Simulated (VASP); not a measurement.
# Cr (Fm-3m) in VASP: further runs

The runs below take Cr through single point, with RPBE.

Program: VASP 6.6.1. These are calculated values, not measurements. Logs are shortened: lines on timing, memory, paths and dates and some standing lists are left out, and cuts for length are marked.

**1. The cell of the first run**

The structure is cubic, space group Fm-3m (No. 225). The conventional cell has a = 3.650 Å, b = 3.650 Å, c = 3.650 Å, α = 90.00°, β = 90.00°, γ = 90.00°. Cr (site symmetry m-3m) has 12 Cr at 2.58 Å within 3.4 Å.

**2. Single point, RPBE**

INCAR

```
PREC = Accurate
ENCUT = 520
EDIFF = 1E-6
ISMEAR = -1
SIGMA = 0.1
LREAL = F
LASPH = T
NELM = 80
ALGO = Normal
ISIF = 2
LWAVE = F
LCHARG = F
GGA = RP
NBANDS = 12
```

KPOINTS

```
Automatic mesh
0
Gamma
  24 24 24
```

POSCAR

```
Cr
1.0
    0.0000000000      1.8252141594      1.8252141594
    1.8252141594      0.0000000000      1.8252141594
    1.8252141594      1.8252141594      0.0000000000
Cr
1
Direct
    0.0000000000      0.0000000000      0.0000000000
```

Potentials or basis: VASP PAW PBE potentials, release 64 (Cr_pv).

On the command line:

```
$ cat potpaw_PBE.64/Cr_pv/POTCAR > POTCAR
$ mpirun -np 1 vasp_std > vasp.out
```

OUTCAR:

```text
PREC = Accurate
   ENCUT = 520
   EDIFF = 1E-6
   ISMEAR = -1
   LREAL = F
   LASPH = T
   NELM = 80
   ISIF = 2
   GGA = RP

 ion  position               nearest neighbor table
   1  0.000  0.000  0.000-

  LATTYP: Found a face centered cubic cell.
 ALAT       =     3.6504283188

  Lattice vectors:

 A1 = (   0.0000000000,   1.8252141594,   1.8252141594)
 A2 = (   1.8252141594,   0.0000000000,   1.8252141594)
 A3 = (   1.8252141594,   1.8252141594,   0.0000000000)

Analysis of symmetry for initial positions (statically):
=====================================================================
 Subroutine PRICEL returns:
 Original cell was already a primitive cell.

 Routine SETGRP: Setting up the symmetry group for a
 face centered cubic supercell.

 Subroutine GETGRP returns: Found 48 space group operations
 (whereof 48 operations were pure point group operations)
 out of a pool of 48 trial point group operations.

The static configuration has the point symmetry O_h .

Analysis of symmetry for dynamics (positions and initial velocities):
=====================================================================
 Subroutine PRICEL returns:
 Original cell was already a primitive cell.

 Routine SETGRP: Setting up the symmetry group for a
 face centered cubic supercell.

 Subroutine GETGRP returns: Found 48 space group operations
 (whereof 48 operations were pure point group operations)
 out of a pool of 48 trial point group operations.

The dynamic configuration has the point symmetry O_h .

 Subroutine INISYM returns: Found 48 space group operations
 (whereof 48 operations are pure point group operations),
 and found     1 'primitive' translations

----------------------------------------------------------------------------------------

                                     Primitive cell

  volume of cell :      12.1611

  direct lattice vectors                    reciprocal lattice vectors
     0.000000000  1.825214159  1.825214159    -0.273940456  0.273940456  0.273940456
     1.825214159  0.000000000  1.825214159     0.273940456 -0.273940456  0.273940456
     1.825214159  1.825214159  0.000000000     0.273940456  0.273940456 -0.273940456

  length of vectors
     2.581242618  2.581242618  2.581242618     0.474478789  0.474478789  0.474478789

  position of ions in fractional coordinates (direct lattice)
     0.000000000  0.000000000  0.000000000

  ion indices of the primitive-cell ions
   primitive index   ion index
                 1           1

----------------------------------------------------------------------------------------

 KPOINTS: Automatic mesh

Automatic generation of k-mesh.
 Grid dimensions read from file:
 generate k-points for:   24   24   24

 Generating k-lattice:

  Cartesian coordinates                     Fractional coordinates (reciprocal lattice)
    -0.011414186  0.011414186  0.011414186     0.041666667  0.000000000  0.000000000
     0.011414186 -0.011414186  0.011414186     0.000000000  0.041666667  0.000000000
     0.011414186  0.011414186 -0.011414186     0.000000000  0.000000000  0.041666667

  Length of vectors
     0.019769950  0.019769950  0.019769950

  Shift w.r.t. Gamma in fractional coordinates (k-lattice)
     0.000000000  0.000000000  0.000000000

 Subroutine IBZKPT returns following result:
 ===========================================

 Found    413 irreducible k-points:

 Following reciprocal coordinates:
            Coordinates               Weight
  0.000000  0.000000  0.000000      1.000000
  0.041667  0.000000  0.000000      8.000000
  0.083333  0.000000  0.000000      8.000000
  0.125000  0.000000  0.000000      8.000000
  0.166667  0.000000  0.000000      8.000000
  0.208333  0.000000  0.000000      8.000000
[... 16 lines left out ...]
  0.416667  0.041667  0.000000     24.000000
  0.458333  0.041667  0.000000     24.000000
 [... further k-points ...]
   k-points           NKPTS =    413   k-points in BZ     NKDIM =    413   number of bands    NBANDS=     12
   number of dos      NEDOS =    301   number of ions     NIONS =      1
   total plane-waves  NPLWV =   8000
   dimension x,y,z NGX =    20 NGY =   20 NGZ =   20
   dimension x,y,z NGXF=    40 NGYF=   40 NGZF=   40
   ions per type =               1
   NGX,Y,Z   is equivalent  to a cutoff of  12.88, 12.88, 12.88 a.u.
   NGXF,Y,Z  is equivalent  to a cutoff of  25.76, 25.76, 25.76 a.u.
 SYSTEM =  unknown system
   PREC   = accura    normal or accurate (medium, high low for compatibility)
   ISTART =      0    job   : 0-new  1-cont  2-samecut
   ICHARG =      2    charge: 1-file 2-atom 10-const
   ISPIN  =      1    spin polarized calculation?
   LNONCOLLINEAR =      F non collinear calculations
   LSORBIT =      F    spin-orbit coupling
   LASPH  =      T    aspherical Exc in radial PAW
   ENCUT  =  520.0 eV  38.22 Ry    6.18 a.u.   4.80  4.80  4.80*2*pi/ulx,y,z
   NELM   =     80;   NELMIN=  2; NELMDL= -5     # of ELM steps
   EDIFF  = 0.1E-05   stopping-criterion for ELM
   LREAL  =      F    real-space projection
   EDIFFG = 0.1E-04   stopping-criterion for IOM
   NSW    =      0    number of steps for IOM
   IBRION =     -1    ionic relax: 0-MD 1-quasi-New 2-CG
   NFREE  =      0    steps in history (QN), initial steepest desc. (CG)
   ISIF   =      2    stress and relaxation
   ISYM   =      2    0-nonsym 1-usesym 2-fastsym
   POTIM  = 0.5000    time-step for ionic-motion
   TEBEG  =    0.0;   TEEND  =   0.0 temperature during run
   PSTRESS=    0.0 pullay stress
   NELECT =      12.0000    total number of electrons
   NUPDOWN=      -1.0000    fix difference up-down
   EMIN   =  10.00;   EMAX   =-10.00  energy-range for DOS
   EFERMI =   0.00;   METHOD = LEGACY
   ISMEAR =    -1;   SIGMA  =   0.10  broadening in eV -4-tet -1-fermi 0-gaus
   EFERMI_NEDOS =   21; number of points for ismear=-14 and -15
   IALGO  =     38    algorithm
   IMIX   =      4    mixing-type and parameters
     AMIX     =   0.40;   BMIX     =  1.00
     AMIX_MAG =   1.60;   BMIX_MAG =  1.00
  volume/ion in A,a.u.               =      12.16        82.07
  Fermi-wavevector in a.u.,A,eV,Ry     =   1.629839  3.079949 36.142186  2.656376
  Thomas-Fermi vector in A             =   2.722239
   LORBIT       =      0    0 simple, 1 ext, 2 COOP (PROOUT), +10 PAW based schemes
   GGA     = RP    functional components
   LHFCALC =     F    Hartree Fock is set to
   AEXX    =    0.0000 exact exchange contribution
   IVDW    =     0    specifies the selected vdW correction
   LEPSILON=     F    determine dielectric tensor
   LRPA    =     F    only Hartree local field effects (RPA)
 non-spin polarized calculation
  energy-cutoff  :      520.00
  volume of cell :       12.16
 maximum number of plane-waves:       342
   NGX =  9   NGY =  9   NGZ =  9

 number of electron      12.0000002 magnetization

 Free energy of the ion-electron system (eV)
  ---------------------------------------------------
  ext. energy  EPLUGINS =         0.00000000
  ---------------------------------------------------
  free energy    TOTEN  =        -8.63252736 eV

  energy without entropy =       -8.57253220  energy(sigma->0) =       -8.60252978

 E-fermi :  10.1457     XC(G=0): -13.2464

 val. band max:       10.1412877476   @ k =   0.2917   0.0833   0.0000
 cond. band min:      10.1515150688   @ k =   0.2500   0.1667   0.0417
 fundamental gap:      0.0102273212
 Fermi energy:        10.1456510988

 k-point     1 :       0.0000    0.0000    0.0000
  band No.  band energies     occupation
      1     -32.3519      2.00000
      2     -32.3519      2.00000
      3     -32.3519      2.00000
      4       2.7003      2.00000
      5       9.7215      1.97164
      6       9.7215      1.97164
      7       9.7215      1.97164
      8      11.4316      0.00001
      9      11.4316      0.00001
     10      17.6762      0.00000
     11      29.7538      0.00000
     12      35.2558      0.00000

 k-point     2 :       0.0417    0.0000    0.0000
  band No.  band energies     occupation
      1     -32.3656      2.00000
      2     -32.3537      2.00000
      3     -32.3537      2.00000
      4       2.7695      2.00000
      5       9.6884      1.97954
      6       9.7446      1.96441
      7       9.7446      1.96441
      8      11.4184      0.00001
      9      11.4184      0.00001
     10      17.6762      0.00000
     11      29.7771      0.00000
     12      34.5623      0.00000

 k-point     3 :       0.0833    0.0000    0.0000
  band No.  band energies     occupation
      1     -32.4056      2.00000
      2     -32.3587      2.00000
      3     -32.3587      2.00000
      4       2.9744      2.00000
      5       9.5949      1.99192
      6       9.8089      1.93332
      7       9.8089      1.93332
      8      11.3846      0.00001
      9      11.3846      0.00001
     10      17.6760      0.00000
     11      29.7959      0.00000
     12      33.1837      0.00000

 k-point     4 :       0.1250    0.0000    0.0000
  band No.  band energies     occupation
      1     -32.4689      2.00000
      2     -32.3668      2.00000
      3     -32.3668      2.00000
      4       3.3061      2.00000
      5       9.4568      1.99796
      6       9.8984      1.84434
      7       9.8984      1.84434
      8      11.3481      0.00001
      9      11.3481      0.00001
     10      17.6759      0.00000
     11      29.5884      0.00000
     12      31.8666      0.00000

 k-point     5 :       0.1667    0.0000    0.0000
  band No.  band energies     occupation
      1     -32.5508      2.00000
      2     -32.3772      2.00000
      3     -32.3772      2.00000
      4       3.7482      2.00000
      5       9.2997      1.99958
      6       9.9835      1.66990
      7       9.9835      1.66990
      8      11.3401      0.00001
      9      11.3401      0.00001
     10      17.6757      0.00000
     11      28.7185      0.00000
     12      31.1229      0.00000

 k-point     6 :       0.2083    0.0000    0.0000
  band No.  band energies     occupation
      1     -32.6454      2.00000
      2     -32.3893      2.00000
      3     -32.3893      2.00000
      4       4.2736      2.00000
      5       9.1578      1.99990
      6      10.0271      1.53180
      7      10.0271      1.53180
      8      11.3981      0.00001
      9      11.3981      0.00001
     10      17.6752      0.00000
     11      27.3152      0.00000
     12      30.7886      0.00000

 k-point     7 :       0.2500    0.0000    0.0000
  band No.  band energies     occupation
      1     -32.7459      2.00000
      2     -32.4023      2.00000
      3     -32.4023      2.00000
      4       4.8395      2.00000
      5       9.0770      1.99995
      6      10.0085      1.59531
      7      10.0085      1.59531
      8      11.5406      0.00000
      9      11.5406      0.00000
     10      17.6745      0.00000
     11      25.7745      0.00000
     12      30.4626      0.00000

 k-point     8 :       0.2917    0.0000    0.0000
  band No.  band energies     occupation
      1     -32.8455      2.00000
      2     -32.4153      2.00000
      3     -32.4153      2.00000
      4       5.3807      2.00000
      5       9.1168      1.99993
      6       9.9395      1.77420
      7       9.9395      1.77420
      8      11.7496      0.00000
      9      11.7496      0.00000
     10      17.6735      0.00000
     11      24.2386      0.00000
     12      30.0675      0.00000
[... 166 lines left out ...]
 k-point    20 :       0.2917    0.0417    0.0000
  band No.  band energies     occupation
      1     -32.8129      2.00000
      2     -32.4224      2.00000
      3     -32.4100      2.00000
      4       5.2591      2.00000
      5       9.0342      1.99997
      6       9.9408      1.77154
      7      10.0071      1.59977
      8      11.5616      0.00000
      9      11.8344      0.00000
     10      17.6738      0.00000
     11      24.7787      0.00000
     12      30.1429      0.00000

 k-point    21 :       0.3333    0.0417    0.0000
  band No.  band energies     occupation
      1     -32.9068      2.00000
      2     -32.4342      2.00000
      3     -32.4236      2.00000
      4       5.7385      2.00000
      5       9.1761      1.99988
      6       9.8378      1.91198
      7       9.9247      1.80228
      8      11.8361      0.00000
      9      12.0525      0.00000
     10      17.6725      0.00000
     11      23.2771      0.00000
     12      29.7363      0.00000

 k-point    22 :       0.3750    0.0417    0.0000
  band No.  band energies     occupation
      1     -32.9891      2.00000
      2     -32.4439      2.00000
      3     -32.4362      2.00000
      4       6.0738      2.00000
      5       9.4943      1.99704
      6       9.7487      1.96292
      7       9.8329      1.91602
      8      12.1288      0.00000
      9      12.2651      0.00000
     10      17.6701      0.00000
     11      21.8798      0.00000
     12      29.3465      0.00000

 k-point    23 :       0.4167    0.0417    0.0000
  band No.  band energies     occupation
      1     -33.0545      2.00000
      2     -32.4509      2.00000
      3     -32.4470      2.00000
      4       6.2591      2.00000
      5       9.6216      1.98947
      6       9.7500      1.96245
      7      10.0006      1.62010
      8      12.4099      0.00000
      9      12.4395      0.00000
     10      17.6659      0.00000
     11      20.6620      0.00000
     12      29.0225      0.00000

 k-point    24 :       0.4583    0.0417    0.0000
  band No.  band energies     occupation
      1     -33.0991      2.00000
      2     -32.4554      2.00000
      3     -32.4548      2.00000
      4       6.3415      2.00000
      5       9.5721      1.99356
      6       9.6884      1.97955
      7      10.4396      0.10048
      8      12.5498      0.00000
      9      12.6489      0.00000
     10      17.6592      0.00000
     11      19.7398      0.00000
     12      28.7971      0.00000

 [... further k-points ...]
[... 5 lines left out ...]
  --------------------------------------------------------------------------------------
  -------------------------------------------------------------------------------------
  Total       -0.0306334     -0.0306334     -0.0306334      0.0000000     -0.0000000      0.0000000
  in kB       -4.0358498     -4.0358498     -4.0358498      0.0000000     -0.0000000      0.0000000
  external PRESSURE =      -4.0358498 kB  Pullay stress =       0.0000000 kB

 VOLUME and BASIS-vectors are now :
 -----------------------------------------------------------------------------
  energy-cutoff  :      520.00
  volume of cell :       12.16
      direct lattice vectors                 reciprocal lattice vectors
     0.000000000  1.825214159  1.825214159    -0.273940456  0.273940456  0.273940456
     1.825214159  0.000000000  1.825214159     0.273940456 -0.273940456  0.273940456
     1.825214159  1.825214159  0.000000000     0.273940456  0.273940456 -0.273940456

 POSITION                                       TOTAL-FORCE (eV/Angst)
 -----------------------------------------------------------------------------------
      0.00000      0.00000      0.00000         0.000000      0.000000     -0.000000
 -----------------------------------------------------------------------------------
    total drift:                               -0.000000     -0.000000     -0.000000

  FREE ENERGIE OF THE ION-ELECTRON SYSTEM (eV)
  ---------------------------------------------------
  free  energy   TOTEN  =        -8.6325273627 eV

  energy  without entropy=       -8.5725322011  energy(sigma->0) =       -8.60252978
```

Wall time 48 s (1 thread of AMD EPYC 7R43 (Zen 3), shared host); peak memory 0.13 GiB.

Results:

* Free energy: -8.6325 eV
* Pressure: -0.4 GPa
* Band gap on the k mesh: zero (band 6 reaches 12.56 eV, above the bottom of band 7 at 9.72 eV)

Caveat: the PAW data sets were made with another functional, which shifts forces and pressure a little; the run has no spin polarisation.

**3. Single point, RPBE, collinear spin, ferromagnetic start**

INCAR

```
PREC     = Accurate       # precision mode
ENCUT    = 520            # plane-wave cutoff, eV
EDIFF    = 1E-6           # SCF threshold, eV
ISMEAR   = -1             # smearing method
SIGMA    = 0.05           # smearing width, eV
LREAL    = False          # projectors in reciprocal space
LASPH    = True           # aspherical terms in the spheres
NELM     = 150            # most SCF steps
ALGO     = Normal         # electronic algorithm
ISIF     = 2              # what is computed and relaxed
LWAVE    = False          # write WAVECAR
LCHARG   = False          # write CHGCAR
ISPIN    = 2              # spin polarisation
MAGMOM   = 1.5            # initial moments
LORBIT   = 11             # projections on sites
LMAXMIX  = 4              # l up to which the mixer works
GGA      = RP             # functional
NBANDS   = 16             # bands
```

KPOINTS

```
Automatic mesh
0
Gamma
  15 15 15
```

POSCAR

```
Cr
1.0
    0.0000000000      1.8241553098      1.8241553098
    1.8241553098      0.0000000000      1.8241553098
    1.8241553098      1.8241553098      0.0000000000
Cr
1
Direct
    0.0000000000      0.0000000000      0.0000000000
```

Potentials or basis: VASP PAW PBE potentials, release 64 (Cr_pv).

On the command line:

```
$ cat potpaw_PBE.64/Cr_pv/POTCAR > POTCAR
$ mpirun -np 1 vasp_std > vasp.out
```

It used 79 s of CPU time on 1 thread of Intel(R) Xeon(R) Platinum 8259CL CPU @ 2.50GHz (Skylake/Cascade Lake), with other jobs on the host.

The run converged. Its results:

```
Free energy                                           : -8.6089 eV
Pressure                                              : -0.3 GPa
Band gap on the k mesh                                : zero (filled and empty bands overlap)
Net moment                                            : 0.00 μB per cell
Valence electrons inside the program's atomic spheres : Cr 10.97
```

Levels at points of the mesh, in eV from the Fermi level:
Spin up:
```tsv
k point	band 2	band 3	band 4	band 5	band 6	band 7	band 8	band 9	band 10	band 11
(0.00, 0.00, 0.00)	-42.48	-42.48	-7.43	-0.41	-0.41	-0.41	1.30	1.30	7.54	19.64
```
Spin down:
```tsv
k point	band 2	band 3	band 4	band 5	band 6	band 7	band 8	band 9	band 10	band 11
(0.00, 0.00, 0.00)	-42.48	-42.48	-7.43	-0.41	-0.41	-0.41	1.30	1.30	7.55	19.64
```

Caveat: the starting moments collapsed, and a magnetic state may lie lower; the PAW data sets were made with another functional, which shifts forces and pressure a little.

(Part 1 of 2 ends here.)
